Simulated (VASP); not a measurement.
# BaH2 (C2/c) in VASP: single point with PBE

Aim: the single point of BaH2 with PBE.

All numbers are computed with VASP 6.6.1; they aren't measurements. Logs are shortened: lines on timing, memory, paths and dates and some standing lists are left out, and cuts for length are marked.

### 1 The cell of the first run

It takes space group C2/c (No. 15, monoclinic). The conventional cell has a = 7.077 Å, b = 4.337 Å, c = 7.141 Å, α = 90.00°, β = 104.88°, γ = 90.00°. Within 3.5 Å of Ba (site symmetry 2) lie 10 H at 2.62 to 2.98 Å. Within 1.6 Å of H (site symmetry 1) lie 1 H at 1.20 Å.

### 2 Single point, PBE

Contents of INCAR:

```
SYSTEM = BaH2
PREC = Accurate
ENCUT = 500
EDIFF = 1E-6
ISMEAR = -1
SIGMA = 0.1
LREAL = .FALSE.
LASPH = .TRUE.
NELM = 120
ALGO = Normal
ISIF = 2
LWAVE = .FALSE.
LCHARG = .FALSE.
GGA = PE
NBANDS = 21
GGA_COMPAT = .FALSE.
```

Contents of KPOINTS:

```
Automatic mesh
0
G
  8 8 4
  0 0 0
```

Contents of POSCAR:

```
BaH2
1.0
    3.5385280000      2.1682940000      0.0000000000
    3.5385280000     -2.1682940000      0.0000000000
    1.8332870000      0.0000000000     -6.9016400000
Ba H
2 4
Direct
    0.2004000000      0.7996000000      0.7500000000
    0.7996000000      0.2004000000      0.2500000000
    0.4433000000      0.1507000000      0.9546000000
    0.8493000000      0.5567000000      0.5454000000
    0.5567000000      0.8493000000      0.0454000000
    0.1507000000      0.4433000000      0.4546000000
```

Potentials or basis: VASP PAW PBE potentials, release 64 (Ba_sv, H).

Started as:

```sh
$ cat potpaw_PBE.64/Ba_sv/POTCAR potpaw_PBE.64/H/POTCAR > POTCAR
$ mpirun -np 1 vasp_std > vasp.out
```

OUTCAR:

```text
SYSTEM = BaH2
   PREC = Accurate
   ENCUT = 500
   EDIFF = 1E-6
   ISMEAR = -1
   LREAL = .FALSE.
   LASPH = .TRUE.
   NELM = 120
   ISIF = 2
   GGA = PE

 ion  position               nearest neighbor table
   1  0.200  0.800  0.750-   4 2.62   3 2.62   2 3.97   2 3.97   2 4.36   2 4.36   2 4.42   2 4.42

   2  0.800  0.200  0.250-   5 2.62   6 2.62   1 3.97   1 3.97   1 4.36   1 4.36   1 4.42   1 4.42

   3  0.443  0.151  0.955-   1 2.62
   4  0.849  0.557  0.545-   1 2.62
   5  0.557  0.849  0.045-   2 2.62
   6  0.151  0.443  0.455-   2 2.62

  LATTYP: Found a base centered monoclinic cell.
 ALAT       =     7.0770560000
 B/A-ratio  =     0.6127672298
 C/A-ratio  =     1.0090323771
 COS(beta)  =    -0.2567276970

  Lattice vectors:

 A1 = (  -3.5385280000,  -2.1682940000,   0.0000000000)
 A2 = (  -3.5385280000,   2.1682940000,   0.0000000000)
 A3 = (   1.8332870000,   0.0000000000,  -6.9016400000)

Analysis of symmetry for initial positions (statically):
=====================================================================
 Subroutine PRICEL returns:
 Original cell was already a primitive cell.

 Routine SETGRP: Setting up the symmetry group for a
 base centered monoclinic supercell.

 Subroutine GETGRP returns: Found  4 space group operations
 (whereof  2 operations were pure point group operations)
 out of a pool of  4 trial point group operations.

The static configuration has the point symmetry S_2 .
 The point group associated with its full space group is C_2h.

Analysis of symmetry for dynamics (positions and initial velocities):
=====================================================================
 Subroutine PRICEL returns:
 Original cell was already a primitive cell.

 Routine SETGRP: Setting up the symmetry group for a
 base centered monoclinic supercell.

 Subroutine GETGRP returns: Found  4 space group operations
 (whereof  2 operations were pure point group operations)
 out of a pool of  4 trial point group operations.

The dynamic configuration has the point symmetry S_2 .
 The point group associated with its full space group is C_2h.

 Subroutine INISYM returns: Found  4 space group operations
 (whereof  2 operations are pure point group operations),
 and found     1 'primitive' translations

----------------------------------------------------------------------------------------

[... 100 lines left out ...]
   EDIFF  = 0.1E-05   stopping-criterion for ELM
   LREAL  =      F    real-space projection
   EDIFFG = 0.1E-04   stopping-criterion for IOM
   NSW    =      0    number of steps for IOM
   IBRION =     -1    ionic relax: 0-MD 1-quasi-New 2-CG
   NFREE  =      0    steps in history (QN), initial steepest desc. (CG)
   ISIF   =      2    stress and relaxation
   ISYM   =      2    0-nonsym 1-usesym 2-fastsym
   POTIM  = 0.5000    time-step for ionic-motion
   TEBEG  =    0.0;   TEEND  =   0.0 temperature during run
   PSTRESS=    0.0 pullay stress
   NELECT =      24.0000    total number of electrons
   NUPDOWN=      -1.0000    fix difference up-down
   EMIN   =  10.00;   EMAX   =-10.00  energy-range for DOS
   EFERMI =   0.00;   METHOD = LEGACY
   ISMEAR =    -1;   SIGMA  =   0.10  broadening in eV -4-tet -1-fermi 0-gaus
   EFERMI_NEDOS =   21; number of points for ismear=-14 and -15
   IALGO  =     38    algorithm
   IMIX   =      4    mixing-type and parameters
     AMIX     =   0.40;   BMIX     =  1.00
     AMIX_MAG =   1.60;   BMIX_MAG =  1.00
  volume/ion in A,a.u.               =      17.65       119.12
  Fermi-wavevector in a.u.,A,eV,Ry     =   0.998093  1.886122 13.553975  0.996189
  Thomas-Fermi vector in A             =   2.130293
   LORBIT       =      0    0 simple, 1 ext, 2 COOP (PROOUT), +10 PAW based schemes
   GGA     = PE    functional components
   LHFCALC =     F    Hartree Fock is set to
   AEXX    =    0.0000 exact exchange contribution
   IVDW    =     0    specifies the selected vdW correction
   LEPSILON=     F    determine dielectric tensor
   LRPA    =     F    only Hartree local field effects (RPA)
 non-spin polarized calculation
  energy-cutoff  :      500.00
  volume of cell :      105.91
 maximum number of plane-waves:      2714
   NGX = 15   NGY = 15   NGZ = 25

 number of electron      24.0000001 magnetization

 Free energy of the ion-electron system (eV)
  ---------------------------------------------------
  ext. energy  EPLUGINS =         0.00000000
  ---------------------------------------------------
  free energy    TOTEN  =       -17.28051808 eV

  energy without entropy =      -17.22959232  energy(sigma->0) =      -17.25505520

 E-fermi :   2.5873     XC(G=0):  -8.6119

 val. band max:        2.5732248056   @ k =   0.2500   0.1250   0.5000
 cond. band min:       2.5936582984   @ k =   0.1250   0.1250   0.2500
 fundamental gap:      0.0204334928
 Fermi energy:         2.5873039986

 k-point     1 :       0.0000    0.0000    0.0000
  band No.  band energies     occupation
      1     -25.7476      2.00000
      2     -25.6472      2.00000
      3     -11.6272      2.00000
      4     -10.6655      2.00000
      5     -10.6421      2.00000
      6     -10.6343      2.00000
[... 565 lines left out ...]
     20       6.9497      0.00000
     21       7.9025      0.00000

 [... further k-points ...]

------------------------ aborting loop because EDIFF is reached ----------------------------------------

  FORCE on cell =-STRESS in cart. coord.  units (eV):
  Direction    XX          YY          ZZ          XY          YZ          ZX
  --------------------------------------------------------------------------------------
  -------------------------------------------------------------------------------------
  Total       -1.1314390      2.9428662      0.3736257      0.0000000      0.0000000      3.4783438
  in kB      -17.1166443     44.5202916      5.6522867      0.0000000      0.0000000     52.6211072
  external PRESSURE =      11.0186447 kB  Pullay stress =       0.0000000 kB

 VOLUME and BASIS-vectors are now :
 -----------------------------------------------------------------------------
  energy-cutoff  :      500.00
  volume of cell :      105.91
      direct lattice vectors                 reciprocal lattice vectors
     3.538528000  2.168294000  0.000000000     0.141301694  0.230596035  0.037534058
     3.538528000 -2.168294000  0.000000000     0.141301694 -0.230596035  0.037534058
     1.833287000  0.000000000 -6.901640000     0.000000000  0.000000000 -0.144893098

 POSITION                                       TOTAL-FORCE (eV/Angst)
 -----------------------------------------------------------------------------------
      4.91349     -1.29924     -5.17623         0.000000     -0.879595     -0.000000
      3.99685      1.29924     -1.72541        -0.000000      0.879595      0.000000
      3.85194      0.63444     -6.58831         0.205354     -0.494089      0.306266
      5.97505      0.63444     -3.76415        -0.205354     -0.494089     -0.306266
      5.05840     -0.63444     -0.31333        -0.205354      0.494089     -0.306266
      2.93530     -0.63444     -3.13749         0.205354      0.494089      0.306266
 -----------------------------------------------------------------------------------
    total drift:                                0.000000     -0.000000     -0.000000

  FREE ENERGIE OF THE ION-ELECTRON SYSTEM (eV)
  ---------------------------------------------------
  free  energy   TOTEN  =       -17.2805180757 eV

  energy  without entropy=      -17.2295923200  energy(sigma->0) =      -17.25505520
```

Run time: 2.5 min. Hardware: 1 thread of Intel Xeon 8481C, shared host; peak memory 0.3 GiB.

What came out:

```
Free energy            : -17.2805 eV
Pressure               : 1.1 GPa
Largest force          : 0.880 eV/Å
Band gap on the k mesh : zero (bands 12 and 13 overlap by 0.33 eV)
```

Forces on the atoms (eV/Å):
```
Ba   0.000 -0.880  0.000
Ba   0.000  0.880  0.000
H    0.205 -0.494  0.306
H   -0.205 -0.494 -0.306
H   -0.205  0.494 -0.306
H    0.205  0.494  0.306
```

Caveat: the stress differs along the axes, from -2 to 4 GPa; spin-orbit coupling is left out, which moves the levels of the heavy elements.

The gap in the log of VASP goes by the Fermi energy; the results here count the filled bands.